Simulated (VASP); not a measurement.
# Cd2TeS (P3m1) in VASP: single point with LDA

Aim: the single point of Cd2TeS with LDA.

Everything below comes from runs of VASP 6.6.1. Logs are shortened: lines on timing, memory, paths and dates and some standing lists are left out, and cuts for length are marked.

## Step 1: The cell of the first run

Symmetry: P3m1, No. 156, trigonal system. Conventional cell: a = 4.442 Å, b = 4.442 Å, c = 7.270 Å, α = 90.00°, β = 90.00°, γ = 120.00°. Within 3.4 Å of Cd (site symmetry 3m) lie 1 S at 2.57 Å and 3 Te at 2.81 Å. Within 3.5 Å of Cd (site symmetry 3m) lie 3 S at 2.66 Å and 1 Te at 2.87 Å. Te (site symmetry 3m) has 4 Cd at 2.81 to 2.87 Å within 3.7 Å. S (site symmetry 3m) has 4 Cd at 2.57 to 2.66 Å within 3.4 Å.

## Step 2: Single point, LDA

Input file INCAR:

```
PREC = Accurate
ENCUT = 500
EDIFF = 1E-6
ISMEAR = -1
SIGMA = 0.02
LREAL = F
LASPH = T
NELM = 120
ALGO = Normal
ISIF = 2
LWAVE = F
LCHARG = F
NBANDS = 26
GGA_COMPAT = F
```

Input file KPOINTS:

```
Automatic mesh
0
Gamma
  5 5 3
```

Input file POSCAR:

```
Cd2TeS
1.0
    4.4422170000      0.0000000000      0.0000000000
   -2.2211085000      3.8470727711      0.0000000000
    0.0000000000      0.0000000000      7.2696350000
Cd Te S
2 1 1
Direct
    0.6666666667      0.3333333333      0.4735420000
    0.0000000000      0.0000000000      0.0242550000
    0.0000000000      0.0000000000      0.6300380000
    0.6666666667      0.3333333333      0.1201650000
```

Potentials or basis: VASP PAW LDA potentials, release 64 (Cd, Te, S).

Started as:

```
cat potpaw_LDA.64/Cd/POTCAR potpaw_LDA.64/Te/POTCAR potpaw_LDA.64/S/POTCAR > POTCAR
mpirun -np 1 vasp_std > vasp.out
```

OUTCAR:

```text
PREC = Accurate
   ENCUT = 500
   EDIFF = 1E-6
   ISMEAR = -1
   LREAL = F
   LASPH = T
   NELM = 120
   ISIF = 2

 ion  position               nearest neighbor table
   1  0.667  0.333  0.474-   4 2.57   3 2.81   3 2.81   3 2.81
   2  0.000  0.000  0.024-   4 2.66   4 2.66   4 2.66   3 2.87
   3  0.000  0.000  0.630-   1 2.81   1 2.81   1 2.81   2 2.87
   4  0.667  0.333  0.120-   1 2.57   2 2.66   2 2.66   2 2.66

  LATTYP: Found a hexagonal cell.
 ALAT       =     4.4422170000
 C/A-ratio  =     1.6364880419

  Lattice vectors:

 A1 = (   4.4422170000,   0.0000000000,   0.0000000000)
 A2 = (  -2.2211085000,   3.8470727711,   0.0000000000)
 A3 = (   0.0000000000,   0.0000000000,   7.2696350000)

Analysis of symmetry for initial positions (statically):
=====================================================================
 Subroutine PRICEL returns:
 Original cell was already a primitive cell.

 Routine SETGRP: Setting up the symmetry group for a
 hexagonal supercell.

 Subroutine GETGRP returns: Found  6 space group operations
 (whereof  6 operations were pure point group operations)
 out of a pool of 24 trial point group operations.

The static configuration has the point symmetry C_3v.

Analysis of symmetry for dynamics (positions and initial velocities):
=====================================================================
 Subroutine PRICEL returns:
 Original cell was already a primitive cell.

 Routine SETGRP: Setting up the symmetry group for a
 hexagonal supercell.

 Subroutine GETGRP returns: Found  6 space group operations
 (whereof  6 operations were pure point group operations)
 out of a pool of 24 trial point group operations.

The dynamic configuration has the point symmetry C_3v.

 Subroutine INISYM returns: Found  6 space group operations
 (whereof  6 operations are pure point group operations),
 and found     1 'primitive' translations

----------------------------------------------------------------------------------------

                                     Primitive cell

  volume of cell :     124.2347

  direct lattice vectors                    reciprocal lattice vectors
     4.442217000  0.000000000  0.000000000     0.225112821  0.129968948  0.000000000
    -2.221108500  3.847072771  0.000000000     0.000000000  0.259937896  0.000000000
     0.000000000  0.000000000  7.269635000     0.000000000  0.000000000  0.137558488

  length of vectors
     4.442217000  4.442217000  7.269635000     0.259937896  0.259937896  0.137558488

  position of ions in fractional coordinates (direct lattice)
     0.666666667  0.333333333  0.473542000
     0.000000000  0.000000000  0.024255000
     0.000000000  0.000000000  0.630038000
     0.666666667  0.333333333  0.120165000

  ion indices of the primitive-cell ions
   primitive index   ion index
                 1           1
                 2           2
                 3           3
                 4           4

----------------------------------------------------------------------------------------

 KPOINTS: Automatic mesh

Automatic generation of k-mesh.
 Grid dimensions read from file:
 generate k-points for:    5    5    3

 Generating k-lattice:

  Cartesian coordinates                     Fractional coordinates (reciprocal lattice)
     0.045022564  0.025993790  0.000000000     0.200000000  0.000000000  0.000000000
     0.000000000  0.051987579  0.000000000     0.000000000  0.200000000  0.000000000
     0.000000000  0.000000000  0.045852829     0.000000000  0.000000000  0.333333333

  Length of vectors
     0.051987579  0.051987579  0.045852829

  Shift w.r.t. Gamma in fractional coordinates (k-lattice)
     0.000000000  0.000000000  0.000000000

 Subroutine IBZKPT returns following result:
 ===========================================

 Found     12 irreducible k-points:

 Following reciprocal coordinates:
            Coordinates               Weight
  0.000000  0.000000  0.000000      1.000000
  0.200000  0.000000  0.000000      6.000000
  0.400000  0.000000  0.000000      6.000000
  0.200000  0.200000  0.000000      6.000000
  0.400000  0.200000  0.000000      6.000000
  0.000000  0.000000  0.333333      2.000000
  0.200000  0.000000  0.333333      6.000000
  0.000000  0.200000  0.333333      6.000000
  0.400000  0.000000  0.333333      6.000000
  0.000000  0.400000  0.333333      6.000000
  0.200000  0.200000  0.333333     12.000000
  0.400000  0.200000  0.333333     12.000000
   k-points           NKPTS =     12   k-points in BZ     NKDIM =     12   number of bands    NBANDS=     26
   number of dos      NEDOS =    301   number of ions     NIONS =      4
   total plane-waves  NPLWV =  55296
   dimension x,y,z NGX =    32 NGY =   32 NGZ =   54
   dimension x,y,z NGXF=    64 NGYF=   64 NGZF=  108
   ions per type =               2   1   1
   NGX,Y,Z   is equivalent  to a cutoff of  11.98, 11.98, 12.35 a.u.
   NGXF,Y,Z  is equivalent  to a cutoff of  23.95, 23.95, 24.70 a.u.
 SYSTEM =  unknown system
   PREC   = accura    normal or accurate (medium, high low for compatibility)
   ISTART =      0    job   : 0-new  1-cont  2-samecut
   ICHARG =      2    charge: 1-file 2-atom 10-const
   ISPIN  =      1    spin polarized calculation?
   LNONCOLLINEAR =      F non collinear calculations
   LSORBIT =      F    spin-orbit coupling
   LASPH  =      T    aspherical Exc in radial PAW
   ENCUT  =  500.0 eV  36.75 Ry    6.06 a.u.   8.10  8.10 13.25*2*pi/ulx,y,z
   NELM   =    120;   NELMIN=  2; NELMDL= -5     # of ELM steps
   EDIFF  = 0.1E-05   stopping-criterion for ELM
   LREAL  =      F    real-space projection
   EDIFFG = 0.1E-04   stopping-criterion for IOM
   NSW    =      0    number of steps for IOM
   IBRION =     -1    ionic relax: 0-MD 1-quasi-New 2-CG
   NFREE  =      0    steps in history (QN), initial steepest desc. (CG)
   ISIF   =      2    stress and relaxation
   ISYM   =      2    0-nonsym 1-usesym 2-fastsym
   POTIM  = 0.5000    time-step for ionic-motion
   TEBEG  =    0.0;   TEEND  =   0.0 temperature during run
   PSTRESS=    0.0 pullay stress
   NELECT =      36.0000    total number of electrons
   NUPDOWN=      -1.0000    fix difference up-down
   EMIN   =  10.00;   EMAX   =-10.00  energy-range for DOS
   EFERMI =   0.00;   METHOD = LEGACY
   ISMEAR =    -1;   SIGMA  =   0.02  broadening in eV -4-tet -1-fermi 0-gaus
   EFERMI_NEDOS =   21; number of points for ismear=-14 and -15
   IALGO  =     38    algorithm
   IMIX   =      4    mixing-type and parameters
     AMIX     =   0.40;   BMIX     =  1.00
     AMIX_MAG =   1.60;   BMIX_MAG =  1.00
  volume/ion in A,a.u.               =      31.06       209.59
  Fermi-wavevector in a.u.,A,eV,Ry     =   1.083332  2.047200 15.967897  1.173607
  Thomas-Fermi vector in A             =   2.219395
   LORBIT       =      0    0 simple, 1 ext, 2 COOP (PROOUT), +10 PAW based schemes
   GGA     = CA    functional components
   LHFCALC =     F    Hartree Fock is set to
   AEXX    =    0.0000 exact exchange contribution
   IVDW    =     0    specifies the selected vdW correction
   LEPSILON=     F    determine dielectric tensor
   LRPA    =     F    only Hartree local field effects (RPA)
 non-spin polarized calculation
  energy-cutoff  :      500.00
  volume of cell :      124.23
 maximum number of plane-waves:      3168
   NGX = 17   NGY = 17   NGZ = 27

 number of electron      36.0000000 magnetization

 Free energy of the ion-electron system (eV)
  ---------------------------------------------------
  ext. energy  EPLUGINS =         0.00000000
  ---------------------------------------------------
  free energy    TOTEN  =       -13.08836941 eV

  energy without entropy =      -13.08744390  energy(sigma->0) =      -13.08790666

 E-fermi :   1.6403     XC(G=0):  -8.9891

 val. band max:        1.6375401016   @ k =   0.0000   0.0000   0.0000
 cond. band min:       2.6178821909   @ k =   0.0000   0.0000   0.3333
 fundamental gap:      0.9803420893
 Fermi energy:         1.6402888895

 k-point     1 :       0.0000    0.0000    0.0000
  band No.  band energies     occupation
      1     -10.7888      2.00000
      2      -9.3258      2.00000
      3      -6.6806      2.00000
      4      -6.6806      2.00000
      5      -6.6459      2.00000
      6      -6.5166      2.00000
[... 18 lines left out ...]
     25       7.6284      0.00000
     26       8.4593      0.00000

 k-point     2 :       0.2000    0.0000    0.0000
  band No.  band energies     occupation
      1     -10.7175      2.00000
      2      -9.2278      2.00000
      3      -6.6419      2.00000
      4      -6.6403      2.00000
      5      -6.5930      2.00000
      6      -6.4869      2.00000
[... 18 lines left out ...]
     25       8.0547      0.00000
     26       8.3994      0.00000

 k-point     3 :       0.4000    0.0000    0.0000
  band No.  band energies     occupation
      1     -10.6027      2.00000
      2      -9.0670      2.00000
      3      -6.6032      2.00000
      4      -6.5938      2.00000
      5      -6.5022      2.00000
      6      -6.4446      2.00000
[... 18 lines left out ...]
     25       8.3244      0.00000
     26       9.9476      0.00000

 k-point     4 :       0.2000    0.2000    0.0000
  band No.  band energies     occupation
      1     -10.6249      2.00000
      2      -9.0985      2.00000
      3      -6.6176      2.00000
      4      -6.5890      2.00000
      5      -6.5152      2.00000
      6      -6.4638      2.00000
[... 18 lines left out ...]
     25       8.3846      0.00000
     26       8.7930      0.00000
[... 148 lines left out ...]
      1     -10.5967      2.00000
      2      -9.0587      2.00000
      3      -6.6067      2.00000
      4      -6.5809      2.00000
      5      -6.5355      2.00000
      6      -6.4464      2.00000
[... 18 lines left out ...]
     25       8.4926      0.00000
     26       9.2598      0.00000

 k-point    11 :       0.2000    0.2000    0.3333
  band No.  band energies     occupation
      1     -10.6176      2.00000
      2      -9.0917      2.00000
      3      -6.6148      2.00000
      4      -6.5880      2.00000
      5      -6.5244      2.00000
      6      -6.4668      2.00000
[... 18 lines left out ...]
     25       7.9653      0.00000
     26       8.7178      0.00000

 k-point    12 :       0.4000    0.2000    0.3333
  band No.  band energies     occupation
      1     -10.5644      2.00000
      2      -9.0082      2.00000
      3      -6.5901      2.00000
      4      -6.5783      2.00000
      5      -6.5163      2.00000
      6      -6.4532      2.00000
[... 18 lines left out ...]
     25       8.6925      0.00000
     26       9.3717      0.00000

------------------------ aborting loop because EDIFF is reached ----------------------------------------

  FORCE on cell =-STRESS in cart. coord.  units (eV):
  Direction    XX          YY          ZZ          XY          YZ          ZX
  --------------------------------------------------------------------------------------
  -------------------------------------------------------------------------------------
  Total       -3.0531226     -3.0531226     -3.0636024      0.0000000      0.0000000      0.0000000
  in kB      -39.3742272    -39.3742272    -39.5093789      0.0000000      0.0000000      0.0000000
  external PRESSURE =     -39.4192778 kB  Pullay stress =       0.0000000 kB

 VOLUME and BASIS-vectors are now :
 -----------------------------------------------------------------------------
  energy-cutoff  :      500.00
  volume of cell :      124.23
      direct lattice vectors                 reciprocal lattice vectors
     4.442217000  0.000000000  0.000000000     0.225112821  0.129968948  0.000000000
    -2.221108500  3.847072771  0.000000000     0.000000000  0.259937896  0.000000000
     0.000000000  0.000000000  7.269635000     0.000000000  0.000000000  0.137558488

 POSITION                                       TOTAL-FORCE (eV/Angst)
 -----------------------------------------------------------------------------------
      2.22111      1.28236      3.44248        -0.000000      0.000000     -0.015112
      0.00000      0.00000      0.17632         0.000000     -0.000000     -0.004262
      0.00000      0.00000      4.58015        -0.000000     -0.000000     -0.096470
      2.22111      1.28236      0.87356         0.000000      0.000000      0.115844
 -----------------------------------------------------------------------------------
    total drift:                               -0.000000      0.000000     -0.000271

  FREE ENERGIE OF THE ION-ELECTRON SYSTEM (eV)
  ---------------------------------------------------
  free  energy   TOTEN  =       -13.0883694108 eV

  energy  without entropy=      -13.0874439043  energy(sigma->0) =      -13.08790666
```

Wall time 23 s (1 thread of Intel Xeon 8481C, shared host); peak memory 0.21 GiB.

Results:

```
Free energy            : -13.0884 eV
Pressure               : -3.9 GPa
Largest force          : 0.116 eV/Å
Band gap on the k mesh : zero (filled and empty bands touch)
```

Forces on the atoms (eV/Å):
```
Cd   0.000  0.000 -0.015
Cd   0.000  0.000 -0.004
Te   0.000  0.000 -0.096
S    0.000  0.000  0.116
```

Caveat: the cell stands under tension; semilocal functionals underestimate gaps, and a narrow one can read as zero; spin-orbit coupling is left out, which moves the levels of the heavy elements.

The gap in the log of VASP goes by the Fermi energy; the results here count the filled bands.